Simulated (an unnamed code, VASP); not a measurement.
MgO2 in VASP and in the unnamed code

File INCAR:

```
PREC     = Accurate       # precision mode
ENCUT    = 520            # plane-wave cutoff, eV
EDIFF    = 1E-6           # SCF threshold, eV
ISMEAR   = 0              # smearing method
SIGMA    = 0.05           # smearing width, eV
LREAL    = False          # projectors in reciprocal space
LASPH    = True           # aspherical terms in the spheres
NELM     = 60             # most SCF steps
ALGO     = Normal         # electronic algorithm
ISIF     = 2              # what is computed and relaxed
LWAVE    = False          # write WAVECAR
LCHARG   = False          # write CHGCAR
GGA      = PS             # functional
NBANDS   = 14             # bands
```

KPOINTS

```
regular mesh
0
Gamma
  12 12 12
```

POSCAR

```
MgO2
1.0
    1.6529038465      0.9543044807      3.3891595087
   -1.6529038465      0.9543044807      3.3891595087
    0.0000000000     -1.9086089614      3.3891595087
Mg O
1 2
Direct
    0.0000000000      0.0000000000      0.0000000000
    0.4287860000      0.4287860000      0.4287860000
    0.5712140000      0.5712140000      0.5712140000
```

Input for the unnamed code:

```yaml
crystal:
  lattice:
    - [1.6529038465, 0.9543044807, 3.3891595087]
    - [-1.6529038465, 0.9543044807, 3.3891595087]
    - [0.0, -1.9086089614, 3.3891595087]
  atoms:
    - { symbol: Mg, position: [0.0, 0.0, 0.0] }
    - { symbol: O, position: [0.428786, 0.428786, 0.428786] }
    - { symbol: O, position: [0.571214, 0.571214, 0.571214] }
basis:
  ecutwfc: 420
kpoints:
  mp_grid: { grid: [12, 12, 12] }
hamiltonian:
  xc: pbesol
scf:
  occupations: { method: gaussian, width: 0.05 }
output:
  forces: true
  stress: true
  eigenvalues: true
```

Change from the starting cell: strain +0.030 along x and y, -0.030 along z, atoms carried along.

Alike in both runs: task single point; functional PBEsol; k mesh 12 × 12 × 12; occupations gaussian, width 0.05 eV; no spin polarisation.

|  | VASP | unnamed code |
| --- | --- | --- |
| version | VASP 6.6.1 | unnamed code |
| potentials or method | VASP PAW PBE potentials, release 64 (Mg, O) | scalar-relativistic, plane waves, PAW |
| plane-wave cutoff (eV) | 520 | 420 |
| valence electrons in the cell | 14 | 22 |

```csv
,VASP,unnamed code,unnamed code less VASP
gap on the k mesh at the Fermi level (eV),2.81,2.83,+0.019
least direct gap on the mesh (eV),2.87,2.90,+0.026
pressure (GPa),-4.7,-4.6,+0.07
"traceless stress, the component that is largest in VASP (GPa)",13.16,11.84,-1.316
rms of the force components (eV/Å),0.565,0.453,-0.1119
```

VASP's potentials were made for PBE, not for PBEsol. Atom by atom the forces differ by 0.112 eV/Å (rms over components). VASP's potentials hold 14 valence electrons a cell and the unnamed code's 22, so a difference there can come from the potentials and not from the codes.

How long it took:

- unnamed code: 3.6 s of wall time on 1 thread of an Arm Neoverse V2, started by `dft run input.yaml --threads 1 --pin off --max-ram 2560MiB --backend cpu --events-out ev --progress --plain --runs-dir out`.

Each time is that of a single run on a shared host, so it is rough. A run may also have computed things that aren't shown. The unnamed code was a development build. These times show the scale of the cost.
